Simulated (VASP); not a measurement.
Here is a VASP 6.6.1 calculation.

Contents of INCAR:

```
SYSTEM = ZnS
PREC = Accurate ; ENCUT = 600
EDIFF = 1E-6 ; ISMEAR = -1
SIGMA = 0.02 ; LREAL = .FALSE.
LASPH = .TRUE. ; NELM = 100
ALGO = Normal ; ISIF = 3
LWAVE = .FALSE. ; LCHARG = .FALSE.
GGA = CA ; IBRION = 2
NSW = 80 ; EDIFFG = -0.005
```

File KPOINTS:

```
regular mesh
0
G
  6 6 4
  0 0 0
```

POSCAR

```
ZnS
1.0
    3.9742907605      0.0000000000      0.0000000000
   -1.9871453803      3.4418367606      0.0000000000
    0.0000000000      0.0000000000      6.0111383431
Zn S
2 2
Direct
    0.3333333333      0.6666666667      0.2500000000
    0.6666666667      0.3333333333      0.7500000000
    0.6666666667      0.3333333333      0.2500000000
    0.3333333333      0.6666666667      0.7500000000
```

Potentials or basis: VASP PAW LDA potentials, release 64 (Zn, S).

Command:

```console
$ cat potpaw_LDA.64/Zn/POTCAR potpaw_LDA.64/S/POTCAR > POTCAR
$ mpirun -np 1 vasp_std > vasp.out
```

Problem. What does it give for the relaxed volume?

Solution. 18.54 Å³/atom.

Problem. Predict the space group after relaxing (to 0.1 Å).

Solution. P6_3/mmc (No. 194).

Problem. Estimate the relaxed cell.

Solution. a = 3.910 Å, b = 3.910 Å, c = 5.602 Å, α = 90.00°, β = 90.00°, γ = 120.00°.

Problem. Estimate the band gap on the k mesh.

Solution. 1.06 eV.

The path:
```tsv
step	energy change (eV)	largest force (eV/Å)	pressure (GPa)	volume (Å³)
1	0.0000	0.0000	-5.53	82.23
2	-0.0797	0.0000	2.98	74.06
3	-0.1066	0.0000	0.37	76.62
4	-0.1057	0.0000	-0.88	77.10
5	-0.1064	0.0000	-0.42	76.84
6	-0.1066	0.0000	-0.40	76.73
7	-0.1170	0.0000	-0.33	76.17
8	-0.1357	0.0000	0.07	74.44
9	-0.1365	0.0000	0.26	73.89
10	-0.1366	0.0000	0.28	73.99
11	-0.1366	0.0000	0.24	74.05
12	-0.1362	0.0000	-0.55	74.51
13	-0.1367	0.0000	0.07	74.24
14	-0.1367	0.0000	-0.09	74.27
15	-0.1367	0.0000	-0.05	74.25
16	-0.1367	0.0000	-0.05	74.25
17	-0.1367	0.0000	-0.04	74.24
18	-0.1367	0.0000	0.00	74.16
19	-0.1367	0.0000	0.08	74.14
20	-0.1367	0.0000	0.01	74.16
```

A k mesh can miss the band edges.

Timing: the LDA cell relaxation behind this (4 atoms in its input) needed 2.4 min (wall time) on one MPI rank of Intel Xeon 6975P-C (Granite Rapids). The host was shared, so the time is rough.
